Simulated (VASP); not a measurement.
# Ti2C (R-3m) in VASP: further runs

The runs below take Ti2C through single point, with r2SCAN.

All numbers are computed with VASP 6.6.1; they aren't measurements. Logs are shortened: lines on timing, memory, paths and dates and some standing lists are left out, and cuts for length are marked.

### 1 The cell of the first run

The structure is trigonal, space group R-3m (No. 166). Conventional cell: a = 3.081 Å, b = 3.081 Å, c = 14.441 Å, α = 90.00°, β = 90.00°, γ = 120.00°. Within 2.9 Å of Ti (site symmetry 3m) lie 3 C at 2.11 Å and 3 Ti at 2.89 Å. Within 2.8 Å of C (site symmetry -3m) lie 6 Ti at 2.11 Å.

### 2 Single point, r2SCAN

File POSCAR:

```
Ti2C
1.0
    1.5406981810      0.8895225095      4.8137698526
   -1.5406981810      0.8895225095      4.8137698526
    0.0000000000     -1.7790450190      4.8137698526
Ti C
2 1
Direct
    0.2454978300      0.2454978300      0.2454978300
    0.7545021700      0.7545021700      0.7545021700
    0.5000000000      0.5000000000      0.5000000000
```

File INCAR.step1:

```
SYSTEM = Ti2C
PREC = Accurate ; ENCUT = 1430
ISMEAR = 0 ; SIGMA = 0.01
LREAL = .FALSE. ; LASPH = .TRUE.
NELM = 120 ; NBANDS = 21
GGA = PE ; ALGO = Normal
EDIFF = 1E-5 ; LWAVE = .TRUE.
LCHARG = .FALSE. ; GGA_COMPAT = .FALSE.
```

File INCAR.step2:

```
SYSTEM = Ti2C
PREC = Accurate ; ENCUT = 1430
EDIFF = 1E-6 ; ISMEAR = 0
SIGMA = 0.01 ; LREAL = .FALSE.
LASPH = .TRUE. ; NELM = 120
ALGO = Normal ; ISIF = 2
LWAVE = .FALSE. ; LCHARG = .FALSE.
METAGGA = R2SCAN ; LMIXTAU = .TRUE.
NBANDS = 21 ; ISTART = 1
GGA_COMPAT = .FALSE.
```

File KPOINTS:

```
Automatic mesh
0
G
  9 9 9
  0 0 0
```

Potentials or basis: VASP PAW PBE potentials, release 64 (Ti_sv, C_h).

The run is started by

```console
$ cat potpaw_PBE.64/Ti_sv/POTCAR potpaw_PBE.64/C_h/POTCAR > POTCAR
$ cp INCAR.step1 INCAR
$ mpirun -np 1 vasp_std > vasp.out
$ cp INCAR.step2 INCAR
$ mpirun -np 1 vasp_std > vasp.out
```

OUTCAR:

```text
SYSTEM = Ti2C
   PREC = Accurate
   ENCUT = 1430
   EDIFF = 1E-6
   ISMEAR = 0
   LREAL = .FALSE.
   LASPH = .TRUE.
   NELM = 120
   ISIF = 2
   METAGGA = R2SCAN
   ISTART = 1

 ion  position               nearest neighbor table
   1  0.245  0.245  0.245-   3 2.11   3 2.11   3 2.11   2 2.89   2 2.89   2 2.89
   2  0.755  0.755  0.755-   3 2.11   3 2.11   3 2.11   1 2.89   1 2.89   1 2.89
   3  0.500  0.500  0.500-   1 2.11   2 2.11   1 2.11   1 2.11   2 2.11   2 2.11

  LATTYP: Found a trigonal (rhomboedric) cell.
 ALAT       =     5.1319958470
 COS(alpha) =     0.8197428324

  Lattice vectors:

 A1 = (   1.5406981810,   0.8895225095,   4.8137698526)
 A2 = (  -1.5406981810,   0.8895225095,   4.8137698526)
 A3 = (   0.0000000000,  -1.7790450190,   4.8137698526)

Analysis of symmetry for initial positions (statically):
=====================================================================
 Subroutine PRICEL returns:
 Original cell was already a primitive cell.

 Routine SETGRP: Setting up the symmetry group for a
 trigonal (rhombohedral) supercell.

 Subroutine GETGRP returns: Found 12 space group operations
 (whereof 12 operations were pure point group operations)
 out of a pool of 12 trial point group operations.

The static configuration has the point symmetry D_3d.

Analysis of symmetry for dynamics (positions and initial velocities):
=====================================================================
 Subroutine PRICEL returns:
 Original cell was already a primitive cell.

 Routine SETGRP: Setting up the symmetry group for a
 trigonal (rhombohedral) supercell.

 Subroutine GETGRP returns: Found 12 space group operations
 (whereof 12 operations were pure point group operations)
 out of a pool of 12 trial point group operations.

The dynamic configuration has the point symmetry D_3d.

 Subroutine INISYM returns: Found 12 space group operations
 (whereof 12 operations are pure point group operations),
 and found     1 'primitive' translations

----------------------------------------------------------------------------------------

                                     Primitive cell

  volume of cell :      39.5832

  direct lattice vectors                    reciprocal lattice vectors
[... 84 lines left out ...]
   LNONCOLLINEAR =      F non collinear calculations
   LSORBIT =      F    spin-orbit coupling
   LASPH  =      T    aspherical Exc in radial PAW
   ENCUT  = 1430.0 eV 105.10 Ry   10.25 a.u.  15.82 15.82 15.82*2*pi/ulx,y,z
   NELM   =    120;   NELMIN=  2; NELMDL=  0     # of ELM steps
   EDIFF  = 0.1E-05   stopping-criterion for ELM
   LREAL  =      F    real-space projection
   EDIFFG = 0.1E-04   stopping-criterion for IOM
   NSW    =      0    number of steps for IOM
   IBRION =     -1    ionic relax: 0-MD 1-quasi-New 2-CG
   NFREE  =      0    steps in history (QN), initial steepest desc. (CG)
   ISIF   =      2    stress and relaxation
   ISYM   =      2    0-nonsym 1-usesym 2-fastsym
   POTIM  = 0.5000    time-step for ionic-motion
   TEBEG  =    0.0;   TEEND  =   0.0 temperature during run
   PSTRESS=    0.0 pullay stress
   NELECT =      28.0000    total number of electrons
   NUPDOWN=      -1.0000    fix difference up-down
   EMIN   =  10.00;   EMAX   =-10.00  energy-range for DOS
   EFERMI =   0.00;   METHOD = LEGACY
   ISMEAR =     0;   SIGMA  =   0.01  broadening in eV -4-tet -1-fermi 0-gaus
   EFERMI_NEDOS =   21; number of points for ismear=-14 and -15
   IALGO  =     38    algorithm
   IMIX   =      4    mixing-type and parameters
     AMIX     =   0.40;   BMIX     =  1.00
     AMIX_MAG =   1.60;   BMIX_MAG =  1.00
  volume/ion in A,a.u.               =      13.19        89.04
  Fermi-wavevector in a.u.,A,eV,Ry     =   1.458670  2.756487 28.949376  2.127719
  Thomas-Fermi vector in A             =   2.575328
   LORBIT       =      0    0 simple, 1 ext, 2 COOP (PROOUT), +10 PAW based schemes
   METAGGA = R2SCAN    functional components
   LHFCALC =     F    Hartree Fock is set to
   AEXX    =    0.0000 exact exchange contribution
   IVDW    =     0    specifies the selected vdW correction
   LEPSILON=     F    determine dielectric tensor
   LRPA    =     F    only Hartree local field effects (RPA)
 non-spin polarized calculation
 Gauss-broadening in eV      SIGMA  =   0.01
  energy-cutoff  :     1430.00
  volume of cell :       39.58
 maximum number of plane-waves:      4901
   NGX = 31   NGY = 31   NGZ = 31

 number of electron      28.0000000 magnetization

 Free energy of the ion-electron system (eV)
  ---------------------------------------------------
  ext. energy  EPLUGINS =         0.00000000
  ---------------------------------------------------
  free energy    TOTEN  =       -38.06430234 eV

  energy without entropy =      -38.06407394  energy(sigma->0) =      -38.06418814

 E-fermi :   8.6641     XC(G=0): -12.7244

 val. band max:        8.6606748954   @ k =  -0.4444   0.4444   0.3333
 cond. band min:       8.6807020008   @ k =  -0.3333   0.3333   0.2222
 fundamental gap:      0.0200271054
 Fermi energy:         8.6641058359

 k-point     1 :       0.0000    0.0000    0.0000
  band No.  band energies     occupation
      1     -50.5151      2.00000
      2     -50.4106      2.00000
      3     -26.0538      2.00000
      4     -25.5208      2.00000
      5     -25.5208      2.00000
      6     -25.4709      2.00000
[... 565 lines left out ...]
     20      12.2746      0.00000
     21      12.7319      0.00000

 [... further k-points ...]

------------------------ aborting loop because EDIFF is reached ----------------------------------------

  FORCE on cell =-STRESS in cart. coord.  units (eV):
  Direction    XX          YY          ZZ          XY          YZ          ZX
  --------------------------------------------------------------------------------------
  -------------------------------------------------------------------------------------
  Total        0.0289578      0.0289578      0.0871313      0.0000000      0.0000000     -0.0000000
  in kB        1.1721023      1.1721023      3.5267426      0.0000000      0.0000000     -0.0000000
  external PRESSURE =       1.9569824 kB  Pullay stress =       0.0000000 kB

 VOLUME and BASIS-vectors are now :
 -----------------------------------------------------------------------------
  energy-cutoff  :     1430.00
  volume of cell :       39.58
      direct lattice vectors                 reciprocal lattice vectors
     1.540698181  0.889522510  4.813769853     0.324528195  0.187366441  0.069245798
    -1.540698181  0.889522510  4.813769853    -0.324528195  0.187366441  0.069245798
     0.000000000 -1.779045019  4.813769853     0.000000000 -0.374732882  0.069245798

 POSITION                                       TOTAL-FORCE (eV/Angst)
 -----------------------------------------------------------------------------------
      0.00000      0.00000      3.54531         0.000000     -0.000000      0.004816
      0.00000      0.00000     10.89600         0.000000      0.000000     -0.004816
      0.00000      0.00000      7.22065         0.000000      0.000000      0.000000
 -----------------------------------------------------------------------------------
    total drift:                                0.000000      0.000000     -0.000000

  FREE ENERGIE OF THE ION-ELECTRON SYSTEM (eV)
  ---------------------------------------------------
  free  energy   TOTEN  =       -38.0643023408 eV

  energy  without entropy=      -38.0640739363  energy(sigma->0) =      -38.06418814
```

OUTCAR.step1:

```text
SYSTEM = Ti2C
   PREC = Accurate
   ENCUT = 1430
   ISMEAR = 0
   LREAL = .FALSE.
   LASPH = .TRUE.
   NELM = 120
[... 800 lines left out ...]
      0.00000      0.00000      3.54531         0.000000     -0.000000      0.056716
      0.00000      0.00000     10.89600         0.000000      0.000000     -0.056716
      0.00000      0.00000      7.22065         0.000000     -0.000000     -0.000000
 -----------------------------------------------------------------------------------
    total drift:                                0.000000      0.000000     -0.000000

  FREE ENERGIE OF THE ION-ELECTRON SYSTEM (eV)
  ---------------------------------------------------
  free  energy   TOTEN  =       -26.8380914186 eV

  energy  without entropy=      -26.8378845937  energy(sigma->0) =      -26.83798801
```

OSZICAR.step1:

```text
N       E                     dE             d eps       ncg     rms          rms(c)
DAV:   1     0.429024649494E+03    0.42902E+03   -0.25650E+04  3570   0.323E+03
DAV:   2     0.216389653951E+02   -0.40739E+03   -0.39678E+03  3580   0.693E+02
DAV:   3    -0.310615466768E+02   -0.52701E+02   -0.51269E+02  6087   0.182E+02
DAV:   4    -0.345640414713E+02   -0.35025E+01   -0.34924E+01  4965   0.495E+01
DAV:   5    -0.347823979144E+02   -0.21836E+00   -0.21829E+00  5281   0.911E+00    0.207E+01
DAV:   6    -0.271033999688E+02    0.76790E+01   -0.59938E+01  4705   0.602E+01    0.558E+00
DAV:   7    -0.268388656944E+02    0.26453E+00   -0.39791E+00  5378   0.172E+01    0.366E+00
DAV:   8    -0.268355791599E+02    0.32865E-02   -0.34118E-01  4059   0.469E+00    0.648E-01
DAV:   9    -0.268355154399E+02    0.63720E-04   -0.36670E-02  5589   0.155E+00    0.599E-01
DAV:  10    -0.268380963606E+02   -0.25809E-02   -0.64102E-03  3989   0.826E-01    0.510E-02
DAV:  11    -0.268380861963E+02    0.10164E-04   -0.10644E-03  5622   0.224E-01    0.482E-02
DAV:  12    -0.268380914186E+02   -0.52223E-05   -0.73371E-05  4205   0.886E-02
   1 F= -.26838091E+02 E0= -.26837988E+02  d E =-.206825E-03
```

It took 38 min on 1 thread of Intel Xeon Platinum 8488C (Sapphire Rapids), shared host; peak memory 0.84 GiB.

What came out:

| Item | Value |
| --- | --- |
| Free energy | -38.0643 eV |
| Pressure | 0.2 GPa |
| Largest force | 0.005 eV/Å |
| Band gap on the k mesh | zero (bands 14 and 15 overlap by 0.91 eV) |

Forces on the atoms (eV/Å):
```
Ti   0.000  0.000  0.005
Ti   0.000  0.000 -0.005
C    0.000  0.000  0.000
```

Caveat: the PAW data sets were made with another functional, which shifts forces and pressure a little.

### 3 Single point, r2SCAN

POSCAR is that of step 2.

File INCAR.step1:

```
SYSTEM = Ti2C
ALGO     = Normal         ! electronic algorithm
EDIFF    = 1E-5           ! SCF threshold, eV
ENCUT    = 1430           ! plane-wave cutoff, eV
GGA      = PE             ! functional
GGA_COMPAT= .False.      
ISMEAR   = 0              ! smearing method
LASPH    = .True.         ! aspherical terms in the spheres
LCHARG   = .False.        ! write CHGCAR
LREAL    = .False.        ! projectors in reciprocal space
LWAVE    = .True.         ! write WAVECAR
NBANDS   = 21             ! bands
NELM     = 120            ! most SCF steps
PREC     = Accurate       ! precision mode
SIGMA    = 0.1            ! smearing width, eV
```

File INCAR.step2:

```
SYSTEM = Ti2C
ALGO     = Normal         ! electronic algorithm
EDIFF    = 1E-6           ! SCF threshold, eV
ENCUT    = 1430           ! plane-wave cutoff, eV
GGA_COMPAT= .False.      
ISIF     = 2              ! what is computed and relaxed
ISMEAR   = 0              ! smearing method
ISTART   = 1            
LASPH    = .True.         ! aspherical terms in the spheres
LCHARG   = .False.        ! write CHGCAR
LMIXTAU  = .True.       
LREAL    = .False.        ! projectors in reciprocal space
LWAVE    = .False.        ! write WAVECAR
METAGGA  = R2SCAN         ! meta-GGA
NBANDS   = 21             ! bands
NELM     = 120            ! most SCF steps
PREC     = Accurate       ! precision mode
SIGMA    = 0.1            ! smearing width, eV
```

File KPOINTS:

```
k-points
0
Gamma
  6 6 6
  0 0 0
```

Potentials or basis: VASP PAW PBE potentials, release 64 (Ti_sv, C_h).

The run is started by

```console
$ cat potpaw_PBE.64/Ti_sv/POTCAR potpaw_PBE.64/C_h/POTCAR > POTCAR
$ cp INCAR.step1 INCAR
$ mpirun -np 1 vasp_std > vasp.out
$ cp INCAR.step2 INCAR
$ mpirun -np 1 vasp_std > vasp.out
```

Run time: 13 min. Hardware: 1 thread of Intel Xeon 6975P-C (Granite Rapids), shared host; peak memory 0.7 GiB.

It converged, with:

| Property | Result |
| --- | --- |
| Free energy | -38.0554 eV |
| Pressure | 0.4 GPa |
| Largest force | 0.013 eV/Å |
| Band gap on the k mesh | zero (bands 14 and 15 overlap by 0.98 eV) |

Forces in eV/Å, atoms in the order of the input:
```
Ti   0.000  0.000 -0.013
Ti   0.000  0.000  0.013
C    0.000  0.000  0.000
```

Stress tensor (GPa, compression positive):
```
0.15 0.00 0.00
0.00 0.15 0.00
0.00 0.00 1.00
```

Levels at points of the mesh, in eV from the Fermi level:
| k point | band 11 | band 12 | band 13 | band 14 | band 15 | band 16 | band 17 | band 18 |
| --- | --- | --- | --- | --- | --- | --- | --- | --- |
| (0.00, 0.00, 0.00) | -2.81 | -2.81 | -2.44 | 0.55 | 0.55 | 1.11 | 1.97 | 1.97 |
| (0.50, 0.00, 0.00) | -3.30 | -2.72 | -1.34 | -1.17 | 0.07 | 1.87 | 2.80 | 2.98 |
| (0.50, 0.50, 0.00) | -3.18 | -2.87 | -1.71 | -1.12 | 0.82 | 2.58 | 2.91 | 3.18 |
| (0.50, 0.50, 0.50) | -2.65 | -2.65 | -1.06 | 0.17 | 0.92 | 0.92 | 1.80 | 1.80 |

Caveat: the k points lie up to 0.40 Å⁻¹ apart, too coarse for converged energies and pressures of a metal; the PAW data sets were made with another functional, which shifts forces and pressure a little.

### 4 Single point, r2SCAN

POSCAR is that of step 3.

File INCAR.step1:

```
PREC = Accurate
ENCUT = 1430
ISMEAR = 0
SIGMA = 0.1
LREAL = F
LASPH = T
NELM = 120
NBANDS = 21
GGA = PE
ALGO = Normal
EDIFF = 1E-5
LWAVE = T
LCHARG = F
GGA_COMPAT = F
```

File INCAR.step2:

```
PREC = Accurate
ENCUT = 1430
EDIFF = 1E-6
ISMEAR = 0
SIGMA = 0.1
LREAL = F
LASPH = T
NELM = 120
ALGO = Normal
ISIF = 2
LWAVE = F
LCHARG = F
METAGGA = R2SCAN
LMIXTAU = T
NBANDS = 21
ISTART = 1
GGA_COMPAT = F
```

File KPOINTS:

```
Automatic mesh
0
Gamma
  6 6 6
  0.5 0.5 0.5
```

Potentials or basis: VASP PAW PBE potentials, release 64 (Ti_sv, C_h).

The run is started by

```console
$ cat potpaw_PBE.64/Ti_sv/POTCAR potpaw_PBE.64/C_h/POTCAR > POTCAR
$ cp INCAR.step1 INCAR
$ mpirun -np 1 vasp_std > vasp.out
$ cp INCAR.step2 INCAR
$ mpirun -np 1 vasp_std > vasp.out
```

OUTCAR:

```text
PREC = Accurate
   ENCUT = 1430
   EDIFF = 1E-6
   ISMEAR = 0
   LREAL = F
   LASPH = T
   NELM = 120
   ISIF = 2
   METAGGA = R2SCAN
   ISTART = 1

 ion  position               nearest neighbor table
   1  0.245  0.245  0.245-   3 2.11   3 2.11   3 2.11   2 2.89   2 2.89   2 2.89
   2  0.755  0.755  0.755-   3 2.11   3 2.11   3 2.11   1 2.89   1 2.89   1 2.89
   3  0.500  0.500  0.500-   1 2.11   2 2.11   1 2.11   1 2.11   2 2.11   2 2.11

  LATTYP: Found a trigonal (rhomboedric) cell.
 ALAT       =     5.1319958470
 COS(alpha) =     0.8197428324

  Lattice vectors:

 A1 = (   1.5406981810,   0.8895225095,   4.8137698526)
 A2 = (  -1.5406981810,   0.8895225095,   4.8137698526)
 A3 = (   0.0000000000,  -1.7790450190,   4.8137698526)

Analysis of symmetry for initial positions (statically):
=====================================================================
 Subroutine PRICEL returns:
 Original cell was already a primitive cell.

 Routine SETGRP: Setting up the symmetry group for a
 trigonal (rhombohedral) supercell.

 Subroutine GETGRP returns: Found 12 space group operations
 (whereof 12 operations were pure point group operations)
[... 163 lines left out ...]

  energy without entropy =      -38.04875647  energy(sigma->0) =      -38.05481347

 E-fermi :   8.6901     XC(G=0): -12.7231

 val. band max:        8.6478978895   @ k =  -0.4167   0.2500   0.0833
 cond. band min:       8.7103577497   @ k =  -0.4167   0.2500   0.2500
 fundamental gap:      0.0624598602
 Fermi energy:         8.6901164236

 k-point     1 :       0.0833    0.0833    0.0833
  band No.  band energies     occupation
      1     -50.5132      2.00000
      2     -50.4116      2.00000
      3     -26.0346      2.00000
      4     -25.5245      2.00000
      5     -25.5245      2.00000
      6     -25.4687      2.00000
[... 565 lines left out ...]
     20      12.2081      0.00000
     21      14.1881      0.00000

 [... further k-points ...]

------------------------ aborting loop because EDIFF is reached ----------------------------------------

  FORCE on cell =-STRESS in cart. coord.  units (eV):
  Direction    XX          YY          ZZ          XY          YZ          ZX
  --------------------------------------------------------------------------------------
  -------------------------------------------------------------------------------------
  Total        0.0079775      0.0079775      0.2443474      0.0000000     -0.0000000      0.0000000
  in kB        0.3228987      0.3228987      9.8902485      0.0000000     -0.0000000      0.0000000
  external PRESSURE =       3.5120153 kB  Pullay stress =       0.0000000 kB

 VOLUME and BASIS-vectors are now :
 -----------------------------------------------------------------------------
  energy-cutoff  :     1430.00
  volume of cell :       39.58
      direct lattice vectors                 reciprocal lattice vectors
     1.540698181  0.889522510  4.813769853     0.324528195  0.187366441  0.069245798
    -1.540698181  0.889522510  4.813769853    -0.324528195  0.187366441  0.069245798
     0.000000000 -1.779045019  4.813769853     0.000000000 -0.374732882  0.069245798

 POSITION                                       TOTAL-FORCE (eV/Angst)
 -----------------------------------------------------------------------------------
      0.00000      0.00000      3.54531         0.000000     -0.000000      0.009787
      0.00000      0.00000     10.89600         0.000000      0.000000     -0.009787
      0.00000      0.00000      7.22065         0.000000      0.000000      0.000000
 -----------------------------------------------------------------------------------
    total drift:                                0.000000      0.000000     -0.000000

  FREE ENERGIE OF THE ION-ELECTRON SYSTEM (eV)
  ---------------------------------------------------
  free  energy   TOTEN  =       -38.0608704759 eV

  energy  without entropy=      -38.0487564657  energy(sigma->0) =      -38.05481347
```

OSZICAR.step1:

```text
N       E                     dE             d eps       ncg     rms          rms(c)
DAV:   1     0.426746675088E+03    0.42675E+03   -0.25610E+04  1176   0.321E+03
DAV:   2     0.213082337798E+02   -0.40544E+03   -0.39478E+03  1181   0.695E+02
DAV:   3    -0.311725893393E+02   -0.52481E+02   -0.50975E+02  2006   0.182E+02
DAV:   4    -0.345821301576E+02   -0.34095E+01   -0.33964E+01  1662   0.492E+01
DAV:   5    -0.347730947919E+02   -0.19096E+00   -0.19078E+00  1689   0.831E+00    0.207E+01
DAV:   6    -0.270899107528E+02    0.76832E+01   -0.59881E+01  1545   0.601E+01    0.556E+00
DAV:   7    -0.268353584973E+02    0.25455E+00   -0.39867E+00  1796   0.171E+01    0.365E+00
DAV:   8    -0.268316192544E+02    0.37392E-02   -0.31913E-01  1335   0.464E+00    0.662E-01
DAV:   9    -0.268321584997E+02   -0.53925E-03   -0.32892E-02  1840   0.154E+00    0.591E-01
DAV:  10    -0.268348038534E+02   -0.26454E-02   -0.63002E-03  1307   0.794E-01    0.516E-02
DAV:  11    -0.268347615215E+02    0.42332E-04   -0.10757E-03  1856   0.232E-01    0.497E-02
DAV:  12    -0.268347696689E+02   -0.81474E-05   -0.69971E-05  1346   0.885E-02
   1 F= -.26834770E+02 E0= -.26828405E+02  d E =-.127291E-01
```

It took 53 min on 1 thread of AMD EPYC, shared host; peak memory 0.67 GiB.

What came out:

```yaml
Free_energy: -38.0609 eV
Pressure: 0.4 GPa
Largest_force: 0.010 eV/Å
Band_gap_on_the_k_mesh: zero (bands 14 and 15 overlap by 0.94 eV)
```

Forces on the atoms (eV/Å):
```
Ti   0.000  0.000  0.010
Ti   0.000  0.000 -0.010
C    0.000  0.000  0.000
```

Levels at points of the mesh, in eV from the Fermi level:
```csv
k point,band 11,band 12,band 13,band 14,band 15,band 16,band 17,band 18
"(0.08, 0.08, 0.08)",-2.80,-2.80,-2.35,0.57,0.57,1.07,1.94,1.94
```

Caveat: the k points lie up to 0.40 Å⁻¹ apart, too coarse for converged energies and pressures of a metal; the PAW data sets were made with another functional, which shifts forces and pressure a little.

(Continued in part 2 of 2.)

The gap in the log of VASP goes by the Fermi energy; the results here count the filled bands.